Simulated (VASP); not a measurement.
Here is a VASP 6.6.1 calculation.

The input INCAR:

```
SYSTEM = CaB6
PREC     = Accurate       ! precision mode
ENCUT    = 500            ! plane-wave cutoff, eV
EDIFF    = 1E-6           ! SCF threshold, eV
ISMEAR   = 0              ! smearing method
SIGMA    = 0.2            ! smearing width, eV
LREAL    = .FALSE.        ! projectors in reciprocal space
LASPH    = .TRUE.         ! aspherical terms in the spheres
NELM     = 120            ! most SCF steps
ALGO     = Normal         ! electronic algorithm
ISIF     = 2              ! what is computed and relaxed
LWAVE    = .FALSE.        ! write WAVECAR
LCHARG   = .TRUE.         ! write CHGCAR
GGA      = PE             ! functional
LELF     = .TRUE.         ! ELF
LVHAR    = .TRUE.       
NBANDS   = 23             ! bands
GGA_COMPAT= .FALSE.
```

Contents of KPOINTS:

```
Automatic mesh
0
G
  4 4 5
  0 0 0
```

The input POSCAR:

```
CaB6
1.0
    5.8919053300      0.0000000000      0.0000000000
   -2.9459526650      5.1025396925      0.0000000000
    0.0000000000      0.0000000000      3.5598028795
Ca B
1 6
Direct
    0.0000000000      0.0000000000      0.5000000000
    0.5755284083      0.1510568166      0.0000000000
    0.8489431834      0.4244715917      0.0000000000
    0.5755284083      0.4244715917      0.0000000000
    0.4244715917      0.8489431834      0.0000000000
    0.1510568166      0.5755284083      0.0000000000
    0.4244715917      0.5755284083      0.0000000000
```

Potentials or basis: VASP PAW PBE potentials, release 64 (Ca_sv, B).

Run with:

```console
$ cat potpaw_PBE.64/Ca_sv/POTCAR potpaw_PBE.64/B/POTCAR > POTCAR
$ mpirun -np 1 vasp_std > vasp.out
```

Problem. Predict the largest force.

Solution. 0.017 eV/Å.

Problem. Predict the band gap on the k mesh.

Solution. Zero (bands 14 and 15 overlap by 1.14 eV).

Forces in eV/Å, atoms in the order of the input:
```
Ca   0.000  0.000  0.000
B    0.000 -0.017  0.000
B    0.014  0.008  0.000
B   -0.014  0.008  0.000
B    0.000  0.017  0.000
B   -0.014 -0.008  0.000
B    0.014 -0.008  0.000
```

The PBE single point behind this (7 atoms in its input) needed 40 s of wall time on one MPI rank of Intel Xeon 8259CL. The host was shared with other jobs, which can slow a run.
